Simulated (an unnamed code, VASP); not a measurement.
**BaTiO3 in VASP and in the unnamed code**

INCAR

```
SYSTEM = BaTiO3
PREC = Accurate
ENCUT = 520
EDIFF = 1E-6
ISMEAR = 0
SIGMA = 0.02
LREAL = .False.
LASPH = .True.
NELM = 100
ALGO = Normal
ISIF = 2
LWAVE = .False.
LCHARG = .False.
GGA = PE
IBRION = 2
NSW = 60
EDIFFG = -0.01
KPAR = 2
```

KPOINTS

```
regular mesh
0
Gamma
  8 8 8
  0 0 0
```

The input POSCAR:

```
BaTiO3
1.0
    3.9998000000      0.0000000000      0.0000000000
    0.0000000000      3.9998000000      0.0000000000
    0.0000000000      0.0000000000      4.0180000000
Ba Ti O
1 1 3
Direct
    0.0000000000      0.0000000000      0.0000000000
    0.5000000000      0.5000000000      0.4900000000
    0.5000000000      0.5000000000      0.0190000000
    0.5000000000      0.0000000000      0.5170000000
    0.0000000000      0.5000000000      0.5170000000
```

Input for the unnamed code:

```yaml
crystal:
  lattice:
    - [3.9998, 0.0, 0.0]
    - [0.0, 3.9998, 0.0]
    - [0.0, 0.0, 4.018]
  atoms:
    - { symbol: Ba, position: [0.0, 0.0, 0.0] }
    - { symbol: Ti, position: [0.5, 0.5, 0.49] }
    - { symbol: O, position: [0.5, 0.5, 0.019] }
    - { symbol: O, position: [0.5, 0.0, 0.517] }
    - { symbol: O, position: [0.0, 0.5, 0.517] }
basis:
  ecutwfc: 420
kpoints:
  mp_grid: { grid: [8, 8, 8] }
hamiltonian:
  xc: pbe
scf:
  occupations: { method: gaussian, width: 0.02 }
output:
  forces: true
  stress: true
  eigenvalues: true
relax:
  adjacent_minimum: "off"
  f_tol: 0.01
  max_steps: 40
```

Alike in both runs: task relaxation of the atoms; functional PBE; k mesh 8 × 8 × 8; occupations gaussian, width 0.02 eV; no spin polarisation.

```csv
,VASP,unnamed code
version,VASP 6.6.1,unnamed code
potentials or method,"VASP PAW PBE potentials, release 64 (Ba_sv, Ti_sv, O)","scalar-relativistic, plane waves, PAW"
plane-wave cutoff (eV),520,420
valence electrons in the cell,40,40
```

The unnamed code gave:

| Quantity | Value |
| --- | --- |
| gap on the k mesh at the Fermi level, each at its own relaxed structure (eV) | 1.86 |

Question: Estimate VASP's values.

Answer: gap on the k mesh at the Fermi level, each at its own relaxed structure (eV): 1.78.

The unnamed code's warnings: stress scf threshold loose.

Neither program's run includes spin-orbit coupling.

Run times:

|  | VASP | unnamed code |
| --- | --- | --- |
| wall time | not given | 43 s |
| run on | 2 cores (one MPI rank each) | 2 threads |
| processor | Intel Xeon Platinum 8259CL (Skylake/Cascade Lake) | Arm Neoverse V1 |
| launch command | `mpirun -np 2 vasp_std > vasp.out` | `dft run input.yaml --threads 2 --pin off --max-ram 5120MiB --backend cpu --events-out ev --progress --plain --runs-dir out` |

Each run was timed once on a shared host, so it is rough. The unnamed code's time covers its whole relaxation, of 6 steps. The unnamed code was a development build. These times show the scale of the cost.
